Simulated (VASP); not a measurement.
# WS2 (P6_3/mmc) in VASP: further runs

Runs on WS2. Level: PBE. Tasks: relaxation of the atoms.

All numbers are computed with VASP 6.6.1; they aren't measurements. Logs are shortened: lines on timing, memory, paths and dates and some standing lists are left out, and cuts for length are marked.

### Step 1. The cell of the first run

Symmetry: P6_3/mmc, No. 194, hexagonal system. The conventional cell has a = 3.153 Å, b = 3.153 Å, c = 12.693 Å, α = 90.00°, β = 90.00°, γ = 120.00°. W (site symmetry -6m2) has 6 S at 2.44 Å and 6 W at 3.15 Å within 3.2 Å. Within 3.3 Å of S (site symmetry 3m) lie 3 W at 2.44 Å and 7 S at 3.15 to 3.25 Å.

### Step 2. Relaxation of the atoms, PBE, collinear spin (z stretched by +3 %)

INCAR

```
PREC = Accurate
ENCUT = 520
EDIFF = 1E-6
ISMEAR = -1
SIGMA = 0.02
LREAL = F
LASPH = T
NELM = 150
ALGO = Normal
ISIF = 2
LWAVE = F
LCHARG = F
ISPIN = 2
MAGMOM = 2 2 0 0 0 0
LORBIT = 11
LMAXMIX = 4
GGA = PE
IBRION = 2
NSW = 80
EDIFFG = -0.02
KPAR = 8
```

KPOINTS

```
Automatic mesh
0
Gamma
  16 16 4
```

POSCAR

```
WS2
1.0
    3.1532000000      0.0000000000      0.0000000000
   -1.5766000000      2.7307513032      0.0000000000
    0.0000000000      0.0000000000     12.6926900000
W S
2 4
Direct
    0.3333333333      0.6666666667      0.2500000000
    0.6666666667      0.3333333333      0.7500000000
    0.3333333333      0.6666666667      0.6220616243
    0.6666666667      0.3333333333      0.1220616243
    0.3333333333      0.6666666667      0.8779383757
    0.6666666667      0.3333333333      0.3779383757
```

Potentials or basis: VASP PAW PBE potentials, release 64 (W_sv, S).

Started as:

```bash
$ cat potpaw_PBE.64/W_sv/POTCAR potpaw_PBE.64/S/POTCAR > POTCAR
$ mpirun -np 8 vasp_std > vasp.out
```

OUTCAR:

```text
PREC = Accurate
   ENCUT = 520
   EDIFF = 1E-6
   ISMEAR = -1
   LREAL = F
   LASPH = T
   NELM = 150
   ISIF = 2
   ISPIN = 2
   LORBIT = 11
   GGA = PE
   IBRION = 2
   NSW = 80
   EDIFFG = -0.02

 ion  position               nearest neighbor table
   1  0.333  0.667  0.250-   4 2.44   6 2.44   4 2.44   6 2.44   4 2.44   6 2.44
   2  0.667  0.333  0.750-   3 2.44   5 2.44   3 2.44   5 2.44   3 2.44   5 2.44
   3  0.333  0.667  0.622-   2 2.44   2 2.44   2 2.44
   4  0.667  0.333  0.122-   1 2.44   1 2.44   1 2.44
   5  0.333  0.667  0.878-   2 2.44   2 2.44   2 2.44
   6  0.667  0.333  0.378-   1 2.44   1 2.44   1 2.44

  LATTYP: Found a hexagonal cell.
 ALAT       =     3.1532000000
 C/A-ratio  =     4.0253361664

  Lattice vectors:

 A1 = (   3.1532000000,   0.0000000000,   0.0000000000)
 A2 = (  -1.5766000000,   2.7307513032,   0.0000000000)
 A3 = (   0.0000000000,   0.0000000000,  12.6926900000)

Analysis of symmetry for initial positions (statically):
=====================================================================
 Subroutine PRICEL returns:
 Original cell was already a primitive cell.

 Routine SETGRP: Setting up the symmetry group for a
 hexagonal supercell.

 Subroutine GETGRP returns: Found 24 space group operations
 (whereof 12 operations were pure point group operations)
 out of a pool of 24 trial point group operations.

The static configuration has the point symmetry D_3d.
 The point group associated with its full space group is D_6h.

Analysis of symmetry for dynamics (positions and initial velocities):
=====================================================================
 Subroutine PRICEL returns:
 Original cell was already a primitive cell.

 Routine SETGRP: Setting up the symmetry group for a
 hexagonal supercell.

 Subroutine GETGRP returns: Found 24 space group operations
 (whereof 12 operations were pure point group operations)
 out of a pool of 24 trial point group operations.

The dynamic configuration has the point symmetry D_3d.
 The point group associated with its full space group is D_6h.

Analysis of structural, dynamic, and magnetic symmetry:
=====================================================================
 Subroutine PRICEL returns:
 Original cell was already a primitive cell.

 Routine SETGRP: Setting up the symmetry group for a
 hexagonal supercell.

 Subroutine GETGRP returns: Found 24 space group operations
 (whereof 12 operations were pure point group operations)
 out of a pool of 24 trial point group operations.

The overall configuration has the point symmetry D_3d.
 The point group associated with its full space group is D_6h.

 Subroutine INISYM returns: Found 24 space group operations
 (whereof 12 operations are pure point group operations),
 and found     1 'primitive' translations

----------------------------------------------------------------------------------------

                                     Primitive cell

  volume of cell :     109.2917

  direct lattice vectors                    reciprocal lattice vectors
     3.153200000  0.000000000  0.000000000     0.317138145  0.183099794  0.000000000
    -1.576600000  2.730751303  0.000000000     0.000000000  0.366199587  0.000000000
     0.000000000  0.000000000 12.692690000     0.000000000  0.000000000  0.078785506

  length of vectors
     3.153200000  3.153200000 12.692690000     0.366199587  0.366199587  0.078785506

  position of ions in fractional coordinates (direct lattice)
     0.333333333  0.666666667  0.250000000
     0.666666667  0.333333333  0.750000000
     0.333333333  0.666666667  0.622061624
     0.666666667  0.333333333  0.122061624
     0.333333333  0.666666667  0.877938376
     0.666666667  0.333333333  0.377938376

  ion indices of the primitive-cell ions
   primitive index   ion index
                 1           1
                 2           2
                 3           3
                 4           4
                 5           5
                 6           6

----------------------------------------------------------------------------------------

 KPOINTS: Automatic mesh

Automatic generation of k-mesh.
 Grid dimensions read from file:
 generate k-points for:   16   16    4

 Generating k-lattice:

  Cartesian coordinates                     Fractional coordinates (reciprocal lattice)
     0.019821134  0.011443737  0.000000000     0.062500000  0.000000000  0.000000000
     0.000000000  0.022887474  0.000000000     0.000000000  0.062500000  0.000000000
     0.000000000  0.000000000  0.019696376     0.000000000  0.000000000  0.250000000

  Length of vectors
     0.022887474  0.022887474  0.019696376

  Shift w.r.t. Gamma in fractional coordinates (k-lattice)
     0.000000000  0.000000000  0.000000000

 Subroutine IBZKPT returns following result:
 ===========================================

 Found     90 irreducible k-points:

 Following reciprocal coordinates:
            Coordinates               Weight
  0.000000  0.000000  0.000000      1.000000
  0.062500  0.000000  0.000000      6.000000
  0.125000  0.000000  0.000000      6.000000
  0.187500  0.000000  0.000000      6.000000
  0.250000  0.000000  0.000000      6.000000
  0.312500  0.000000  0.000000      6.000000
[... 16 lines left out ...]
  0.187500  0.187500  0.000000      6.000000
  0.250000  0.187500  0.000000     12.000000
 [... further k-points ...]
   k-points           NKPTS =     90   k-points in BZ     NKDIM =     90   number of bands    NBANDS=     33
   number of dos      NEDOS =    301   number of ions     NIONS =      6
   total plane-waves  NPLWV =  55296
   dimension x,y,z NGX =    24 NGY =   24 NGZ =   96
   dimension x,y,z NGXF=    48 NGYF=   48 NGZF=  192
   ions per type =               2   4
   NGX,Y,Z   is equivalent  to a cutoff of  12.65, 12.65, 12.57 a.u.
   NGXF,Y,Z  is equivalent  to a cutoff of  25.31, 25.31, 25.15 a.u.
 SYSTEM =  unknown system
   PREC   = accura    normal or accurate (medium, high low for compatibility)
   ISTART =      0    job   : 0-new  1-cont  2-samecut
   ICHARG =      2    charge: 1-file 2-atom 10-const
   ISPIN  =      2    spin polarized calculation?
   LNONCOLLINEAR =      F non collinear calculations
   LSORBIT =      F    spin-orbit coupling
   LASPH  =      T    aspherical Exc in radial PAW
   ENCUT  =  520.0 eV  38.22 Ry    6.18 a.u.   5.86  5.86 23.60*2*pi/ulx,y,z
   NELM   =    150;   NELMIN=  2; NELMDL= -5     # of ELM steps
   EDIFF  = 0.1E-05   stopping-criterion for ELM
   LREAL  =      F    real-space projection
   EDIFFG = -.2E-01   stopping-criterion for IOM
   NSW    =     80    number of steps for IOM
   IBRION =      2    ionic relax: 0-MD 1-quasi-New 2-CG
   NFREE  =      1    steps in history (QN), initial steepest desc. (CG)
   ISIF   =      2    stress and relaxation
   ISYM   =      2    0-nonsym 1-usesym 2-fastsym
   POTIM  = 0.5000    time-step for ionic-motion
   TEBEG  =    0.0;   TEEND  =   0.0 temperature during run
   PSTRESS=    0.0 pullay stress
   NELECT =      52.0000    total number of electrons
   NUPDOWN=      -1.0000    fix difference up-down
   EMIN   =  10.00;   EMAX   =-10.00  energy-range for DOS
   EFERMI =   0.00;   METHOD = LEGACY
   ISMEAR =    -1;   SIGMA  =   0.02  broadening in eV -4-tet -1-fermi 0-gaus
   EFERMI_NEDOS =   21; number of points for ismear=-14 and -15
   IALGO  =     38    algorithm
   IMIX   =      4    mixing-type and parameters
     AMIX     =   0.40;   BMIX     =  1.00
     AMIX_MAG =   1.60;   BMIX_MAG =  1.00
  volume/ion in A,a.u.               =      18.22       122.92
  Fermi-wavevector in a.u.,A,eV,Ry     =   1.278047  2.415159 22.223813  1.633404
  Thomas-Fermi vector in A             =   2.410612
   LORBIT       =     11    0 simple, 1 ext, 2 COOP (PROOUT), +10 PAW based schemes
   GGA     = PE    functional components
   LHFCALC =     F    Hartree Fock is set to
   AEXX    =    0.0000 exact exchange contribution
   IVDW    =     0    specifies the selected vdW correction
   LEPSILON=     F    determine dielectric tensor
   LRPA    =     F    only Hartree local field effects (RPA)
 conjugate gradient relaxation of ions
 spin polarized calculation
  energy-cutoff  :      520.00
  volume of cell :      109.29
 maximum number of plane-waves:      2969
 NGX is ok and might be reduce to    24
   NGX = 11   NGY = 11   NGZ = 47

--------------------------------------- Ionic step        1  -------------------------------------------

 number of electron      51.9999989 magnetization       0.0006064

 Free energy of the ion-electron system (eV)
  ---------------------------------------------------
  ext. energy  EPLUGINS =         0.00000000
  ---------------------------------------------------
  free energy    TOTEN  =       -47.20097655 eV

  energy without entropy =      -47.20097655  energy(sigma->0) =      -47.20097655

------------------------ aborting loop because EDIFF is reached ----------------------------------------

  FORCE on cell =-STRESS in cart. coord.  units (eV):
  Direction    XX          YY          ZZ          XY          YZ          ZX
  --------------------------------------------------------------------------------------
  -------------------------------------------------------------------------------------
  Total        0.5816121      0.5816121     -3.9059589      0.0000000      0.0000000      0.0000000
  in kB        8.5262234      8.5262234    -57.2599429      0.0000000      0.0000000      0.0000000
  external PRESSURE =     -13.4024987 kB  Pullay stress =       0.0000000 kB
[... 65 lines left out ...]
  energy  without entropy=      -47.2766434617  energy(sigma->0) =      -47.27664346

--------------------------------------- Ionic step        3  -------------------------------------------

 number of electron      51.9999994 magnetization       0.0000001

 Free energy of the ion-electron system (eV)
  ---------------------------------------------------
  ext. energy  EPLUGINS =         0.00000000
  ---------------------------------------------------
  free energy    TOTEN  =       -47.27714862 eV

  energy without entropy =      -47.27714862  energy(sigma->0) =      -47.27714862

 E-fermi :   7.5292     XC(G=0): -10.7663

 val. band max:        6.9918976939   @ k =   0.0000   0.0000   0.0000
 cond. band min:       8.1547182895   @ k =   0.1875   0.1875   0.0000
 fundamental gap:      1.1628205957
 Fermi energy:         7.5291550435

 spin component 1

 k-point     1 :       0.0000    0.0000    0.0000
  band No.  band energies     occupation
      1     -67.4773      1.00000
      2     -67.4773      1.00000
      3     -31.7333      1.00000
      4     -31.7333      1.00000
      5     -31.5521      1.00000
      6     -31.5521      1.00000
[... 853 lines left out ...]
     32      10.2561      0.00000
     33      11.1891      0.00000

 [... further k-points ...]

 spin component 2

 k-point     1 :       0.0000    0.0000    0.0000
  band No.  band energies     occupation
      1     -67.4773      1.00000
      2     -67.4773      1.00000
      3     -31.7333      1.00000
      4     -31.7333      1.00000
      5     -31.5521      1.00000
      6     -31.5521      1.00000
[... 888 lines left out ...]
  FREE ENERGIE OF THE ION-ELECTRON SYSTEM (eV)
  ---------------------------------------------------
  free  energy   TOTEN  =       -47.2771486162 eV

  energy  without entropy=      -47.2771486162  energy(sigma->0) =      -47.27714862

 reached required accuracy - stopping structural energy minimisation

 total charge

# of ion       s       p       d       tot
------------------------------------------
    1        2.320   6.330   3.381  12.032
    2        2.320   6.330   3.381  12.032
    3        1.360   2.364   0.000   3.724
    4        1.360   2.364   0.000   3.724
    5        1.360   2.364   0.000   3.724
    6        1.360   2.364   0.000   3.724
--------------------------------------------------
tot         10.080  22.119   6.762  38.960

 magnetization (x)

# of ion       s       p       d       tot
------------------------------------------
    1       -0.000  -0.000  -0.000  -0.000
    2       -0.000  -0.000  -0.000  -0.000
    3       -0.000   0.000   0.000   0.000
    4       -0.000   0.000   0.000   0.000
    5       -0.000   0.000   0.000   0.000
    6       -0.000   0.000   0.000   0.000
--------------------------------------------------
tot         -0.000  -0.000  -0.000  -0.000
```

Wall time 1.8 min (8 MPI ranks of Intel Xeon 6975P-C (Granite Rapids), shared host); peak memory 0.59 GiB.

What came out:

| Quantity | Value |
| --- | --- |
| Free energy | -47.2771 eV |
| Energy gained by relaxing | 12.7 meV/atom |
| Ionic steps | 3 |
| Pressure after relaxing | 3.0 GPa |
| Band gap on the k mesh | 1.16 eV (least direct gap 2.02 eV) |
| Net moment | 0.00 μB per cell |
| Valence electrons inside the program's atomic spheres | W 12.03; S 3.72 |

Stress tensor (GPa, compression positive):
```
3.55 0.00 0.00
0.00 3.55 0.00
0.00 0.00 1.87
```

Step by step:
| step | energy change (eV) | largest force (eV/Å) | pressure (GPa) |
| --- | --- | --- | --- |
| 1 | 0.0000 | 0.8438 | -1.34 |
| 2 | -0.0757 | 0.0703 | 2.63 |
| 3 | -0.0762 | 0.0003 | 2.99 |

Final structure:
```cif
data_structure
_symmetry_space_group_name_H-M 'P 1'
_symmetry_Int_Tables_number 1
_cell_length_a 3.1532
_cell_length_b 3.1532
_cell_length_c 12.6927
_cell_angle_alpha 90.000
_cell_angle_beta 90.000
_cell_angle_gamma 120.000
_cell_volume 109.29
loop_
_atom_site_label
_atom_site_type_symbol
_atom_site_fract_x
_atom_site_fract_y
_atom_site_fract_z
_atom_site_occupancy
W1 W 0.33333 0.66667 0.25000 1
W2 W 0.66667 0.33333 0.75000 1
S1 S 0.33333 0.66667 0.62554 1
S2 S 0.66667 0.33333 0.12554 1
S3 S 0.33333 0.66667 0.87446 1
S4 S 0.66667 0.33333 0.37446 1
```

Caveat: the cell differs from its parent crystal (z stretched by +3 %); spin-orbit coupling is left out, which moves the levels of the heavy elements; this functional lacks dispersion, which binds layers or chains, so the pressure and a relaxed spacing across them are unreliable.

### Step 3. Relaxation of the atoms, PBE, collinear spin (z stretched by -2 %)

INCAR

```
SYSTEM = WS2
ALGO = Normal
EDIFF = 1E-6
EDIFFG = -0.02
ENCUT = 520
GGA = PE
IBRION = 2
ISIF = 2
ISMEAR = -1
ISPIN = 2
KPAR = 8
LASPH = .TRUE.
LCHARG = .FALSE.
LMAXMIX = 4
LORBIT = 11
LREAL = .FALSE.
LWAVE = .FALSE.
MAGMOM = 2 2 0 0 0 0
NELM = 150
NSW = 80
PREC = Accurate
SIGMA = 0.02
```

KPOINTS

```
k-points
0
G
  16 16 4
  0 0 0
```

POSCAR: that of step 2 with these lines changed.

```diff
@@ -4,3 +4,3 @@
    -1.5766000000      2.7307513032      0.0000000000
-    0.0000000000      0.0000000000     12.6926900000
+    0.0000000000      0.0000000000     12.0765400000
 W S
```

Potentials or basis: VASP PAW PBE potentials, release 64 (W_sv, S).

Started as:

```bash
$ cat potpaw_PBE.64/W_sv/POTCAR potpaw_PBE.64/S/POTCAR > POTCAR
$ mpirun -np 8 vasp_std > vasp.out
```

It took 91 s on 8 MPI ranks of Intel Xeon 6975P-C (Granite Rapids), shared host; peak memory 0.57 GiB.

The run converged. Its results:

```
Free energy                                           : -47.1717 eV
Energy gained by relaxing                             : 5.9 meV/atom
Ionic steps                                           : 3
Pressure after relaxing                               : 4.5 GPa
Band gap on the k mesh                                : 0.89 eV (least direct gap 1.97 eV)
Net moment                                            : 0.00 μB per cell
Valence electrons inside the program's atomic spheres : W 12.04; S 3.73
```

Stress tensor (GPa, compression positive):
```
4.34 0.00 0.00
0.00 4.34 0.00
0.00 0.00 4.74
```

Step by step:
| step | energy change (eV) | largest force (eV/Å) | pressure (GPa) |
| --- | --- | --- | --- |
| 1 | 0.0000 | 0.6236 | 7.66 |
| 2 | -0.0353 | 0.0283 | 4.33 |
| 3 | -0.0354 | 0.0008 | 4.48 |

Final structure:
```
CELL_PARAMETERS angstrom
3.15320 0.00000 0.00000
-1.57660 2.73075 0.00000
0.00000 0.00000 12.07654
ATOMIC_POSITIONS crystal
W 0.33333 0.66667 0.25000
W 0.66667 0.33333 0.75000
S 0.33333 0.66667 0.61968
S 0.66667 0.33333 0.11968
S 0.33333 0.66667 0.88032
S 0.66667 0.33333 0.38032
```

Levels at points of the mesh, in eV from the valence-band top:
Spin up:
```
           k point  band 22  band 23  band 24  band 25  band 26  band 27  band 28  band 29  band 30  band 31
(0.00, 0.00, 0.00)    -2.23    -2.23    -1.39    -1.31     0.00     2.24     2.24     2.25     2.25     2.25
(0.50, 0.00, 0.00)    -2.81    -2.07    -1.81    -1.80    -1.58     2.27     2.32     2.52     2.87     3.05
(0.00, 0.00, 0.50)    -2.27    -2.27    -2.27    -0.30    -0.30     2.22     2.22     2.22     2.22     2.40
(0.50, 0.00, 0.50)    -2.99    -1.93    -1.93    -1.67    -1.67     2.29     2.29     2.73     2.73     3.39
```
Spin down:
| k point | band 23 | band 24 | band 25 | band 26 | band 27 | band 28 | band 29 | band 30 |
| --- | --- | --- | --- | --- | --- | --- | --- | --- |
| (0.00, 0.00, 0.00) | -2.23 | -1.39 | -1.31 | 0.00 | 2.24 | 2.24 | 2.25 | 2.25 |
| (0.50, 0.00, 0.00) | -2.07 | -1.81 | -1.80 | -1.58 | 2.27 | 2.32 | 2.52 | 2.87 |
| (0.00, 0.00, 0.50) | -2.27 | -2.27 | -0.30 | -0.30 | 2.22 | 2.22 | 2.22 | 2.22 |
| (0.50, 0.00, 0.50) | -1.93 | -1.93 | -1.67 | -1.67 | 2.29 | 2.29 | 2.73 | 2.73 |

Caveat: the cell differs from its parent crystal (z stretched by -2 %); spin-orbit coupling is left out, which moves the levels of the heavy elements; this functional lacks dispersion, which binds layers or chains, so the pressure and a relaxed spacing across them are unreliable. A k mesh can miss the band edges.
